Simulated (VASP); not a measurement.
A run of VASP 6.6.1 is set up as follows.

The input INCAR:

```
SYSTEM = AlGa3N2
ALGO = Normal
EDIFF = 1E-6
ENCUT = 600
GGA = PE
GGA_COMPAT = .False.
ISIF = 2
ISMEAR = 0
LASPH = .True.
LCHARG = .False.
LREAL = .False.
LWAVE = .False.
NBANDS = 35
NELM = 120
PREC = Accurate
SIGMA = 0.15
```

The input KPOINTS:

```
k-points
0
Gamma
  4 3 2
  0 0 0
```

File POSCAR:

```
AlGa3N2
1.0
    3.4645401718      0.0000000000      0.0000000000
    0.0000000000      4.2741256090      0.0000000000
    0.0000000000      0.0000000000      8.0851042309
Al Ga N
1 3 2
Direct
    0.5000000000      0.0000000000      0.5000000000
    0.5000000000      0.0000000000      0.1601538825
    0.5000000000      0.0000000000      0.8398461175
    0.0000000000      0.5000000000      0.5000000000
    0.0000000000      0.0000000000      0.5000000000
    0.0000000000      0.0000000000      0.0000000000
```

Potentials or basis: VASP PAW PBE potentials, release 64 (Al, Ga_d, N).

Launch:

```console
$ cat potpaw_PBE.64/Al/POTCAR potpaw_PBE.64/Ga_d/POTCAR potpaw_PBE.64/N/POTCAR > POTCAR
$ mpirun -np 1 vasp_std > vasp.out
```

Problem. What does it give for the largest force?

Solution. 0.048 eV/Å.

Problem. Estimate the pressure.

Solution. 0.1 GPa.

Problem. Predict the band gap on the k mesh.

Solution. Zero (bands 26 and 27 overlap by 1.18 eV).

Forces in eV/Å, atoms in the order of the input:
```
Al   0.000  0.000  0.000
Ga   0.000  0.000  0.048
Ga   0.000  0.000 -0.048
Ga   0.000  0.000  0.000
N    0.000  0.000  0.000
N    0.000  0.000  0.000
```

Caveat: the k points lie up to 0.49 Å⁻¹ apart, too coarse for converged energies and pressures of a metal.

Run time: the PBE single point behind this (6 atoms in its input) took 63 s of wall time on one MPI rank of Intel Xeon (Emerald Rapids). The host was shared with other jobs.
